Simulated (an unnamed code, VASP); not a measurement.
Two plane-wave programs on Ag

Contents of POSCAR:

```
Ag
1.0
    0.0000000000      1.8796520000      1.9613760000
    1.8796520000      0.0000000000      1.9613760000
    1.8796520000      1.8796520000      0.0000000000
Ag
1
Direct
    0.0000000000      0.0000000000      0.0000000000
```

File INCAR.step1:

```
ALGO = Normal
EDIFF = 1E-4
ENCUT = 520
GGA = PE
ISMEAR = 0
LASPH = True
LCHARG = False
LREAL = False
LWAVE = True
NBANDS = 12
NELM = 60
PREC = Accurate
SIGMA = 0.15
```

INCAR.step2

```
ALGO = Normal
EDIFF = 1E-6
ENCUT = 520
ISIF = 2
ISMEAR = 0
ISTART = 1
LASPH = True
LCHARG = False
LMIXTAU = True
LREAL = False
LWAVE = False
METAGGA = R2SCAN
NBANDS = 12
NELM = 60
PREC = Accurate
SIGMA = 0.15
```

Contents of KPOINTS:

```
k-points
0
Gamma
  20 20 20
```

Input for the unnamed code:

```yaml
crystal:
  lattice:
    - [0.0, 1.879652, 1.961376]
    - [1.879652, 0.0, 1.961376]
    - [1.879652, 1.879652, 0.0]
  atoms:
    - { symbol: Ag, position: [0.0, 0.0, 0.0] }
basis:
  ecutwfc: 500
kpoints:
  mp_grid: { grid: [20, 20, 20] }
hamiltonian:
  xc: r2scan
scf:
  occupations: { method: gaussian, width: 0.15 }
output:
  forces: true
  stress: true
  eigenvalues: true
```

Change from the starting cell: strain -0.080 along x and y, -0.040 along z, atoms carried along.

Alike in both runs: task single point; functional r2SCAN; k mesh 20 × 20 × 20; occupations gaussian, width 0.15 eV; no spin polarisation.

|  | VASP | unnamed code |
| --- | --- | --- |
| version | VASP 6.6.1 | unnamed code |
| potentials or method | VASP PAW PBE potentials, release 64 (Ag) | scalar-relativistic, plane waves, PAW |
| plane-wave cutoff (eV) | 520 | 500 |
| valence electrons in the cell | 11 | 19 |

```csv
,VASP,unnamed code,unnamed code less VASP
gap on the k mesh at the Fermi level (eV),none,none,-
pressure (GPa),43.8,42.9,-0.87
"traceless stress, the component that is largest in VASP (GPa)",-2.56,-2.53,+0.036
```

VASP's potentials were made for PBE, not for r2SCAN. A gap of «none» marks a metal or a gap that the smearing closes. Both programs put the cell under a high pressure, so it lies far from rest at this level. The functional is the same, so the differences come from potentials, cutoffs and numerics. VASP's potentials hold 11 valence electrons a cell and the unnamed code's 19, so a difference there can come from the potentials and not from the codes.

Time and hardware:

- unnamed code: 10 s of wall time on 1 thread of an Intel Xeon Platinum 8488C (Sapphire Rapids), started by `dft run input.yaml --threads 1 --pin off --max-ram 2560MiB --backend cpu --events-out ev --progress --plain --runs-dir out`.

Each run was timed once on a shared host, so it is rough. A time includes anything else that the run computed. The unnamed code was a development build.
